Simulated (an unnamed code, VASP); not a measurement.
**Na4Y3N in VASP and in the unnamed code**

File INCAR:

```
SYSTEM = Na4Y3N
  PREC = Accurate
  ENCUT = 1130
  EDIFF = 1E-7
  ISMEAR = 0
  SIGMA = 0.1
  LREAL = .False.
  LASPH = .True.
  NELM = 120
  ALGO = Normal
  ISIF = 3
  LWAVE = .False.
  LCHARG = .False.
  GGA = PE
  IBRION = 2
  NSW = 90
  EDIFFG = -0.04
  GGA_COMPAT = .False.
  NELMIN = 4
```

The input KPOINTS:

```
regular mesh
0
Gamma
  4 4 4
  0 0 0
```

The input POSCAR:

```
Na4Y3N
1.0
    5.4376122600      0.0000000000      0.0000000000
    0.0000000000      5.4376122600      0.0000000000
    0.0000000000      0.0000000000      5.4376122600
Na Y N
4 3 1
Direct
    0.5000000000      0.5000000000      0.5000000000
    0.0000000000      0.5000000000      0.5000000000
    0.5000000000      0.0000000000      0.5000000000
    0.5000000000      0.5000000000      0.0000000000
    0.5000000000      0.0000000000      0.0000000000
    0.0000000000      0.5000000000      0.0000000000
    0.0000000000      0.0000000000      0.5000000000
    0.0000000000      0.0000000000      0.0000000000
```

Input for the unnamed code:

```yaml
crystal:
  lattice:
    - [5.43761226, 0.0, 0.0]
    - [0.0, 5.43761226, 0.0]
    - [0.0, 0.0, 5.43761226]
  atoms:
    - { symbol: Na, position: [0.5, 0.5, 0.5] }
    - { symbol: Na, position: [0.0, 0.5, 0.5] }
    - { symbol: Na, position: [0.5, 0.0, 0.5] }
    - { symbol: Na, position: [0.5, 0.5, 0.0] }
    - { symbol: "Y", position: [0.5, 0.0, 0.0] }
    - { symbol: "Y", position: [0.0, 0.5, 0.0] }
    - { symbol: "Y", position: [0.0, 0.0, 0.5] }
    - { symbol: "N", position: [0.0, 0.0, 0.0] }
basis:
  ecutwfc: 420
kpoints:
  mp_grid: { grid: [4, 4, 4] }
hamiltonian:
  xc: pbe
scf:
  occupations: { method: gaussian, width: 0.1 }
  lower_state_search: "off"
output:
  forces: true
  stress: true
  eigenvalues: true
relax:
  adjacent_minimum: "off"
  f_tol: 0.04
  max_steps: 70
  cell: { stress_tol: 0.4 }
```

Alike in both runs: task relaxation of cell and atoms; functional PBE; k mesh 4 × 4 × 4; occupations gaussian, width 0.1 eV; no spin polarisation.

|  | VASP | unnamed code |
| --- | --- | --- |
| version | VASP 6.6.1 | unnamed code |
| potentials or method | VASP PAW PBE potentials, release 64 (Na_sv, Y_sv, N), cutoff 1130 eV | scalar-relativistic, plane waves, PAW |
| valence electrons in the cell | 74 | 74 |

```csv
,VASP,unnamed code,unnamed code less VASP
"gap on the k mesh at the Fermi level, each at its own relaxed structure (eV)",none,none,-
relaxed volume (Å³/atom),25.25,25.09,-0.155
relaxed length of the cell vector where the two differ most in proportion (Å),5.867,5.855,-0.0121
```

A gap of «none» marks a metal or a gap that the smearing closes.

Noted on VASP's run: the volume moved by over 15 %.

Cost of the runs:

- unnamed code: 20 s of wall time on 1 thread of an Arm Neoverse V2, started by `dft run input.yaml --threads 1 --pin off --max-ram 2560MiB --backend cpu --events-out ev --progress --plain --runs-dir out`.

Each time is that of a single run on a shared host, so it is rough. The unnamed code's time covers its whole relaxation, of 5 steps. The unnamed code was a development build.
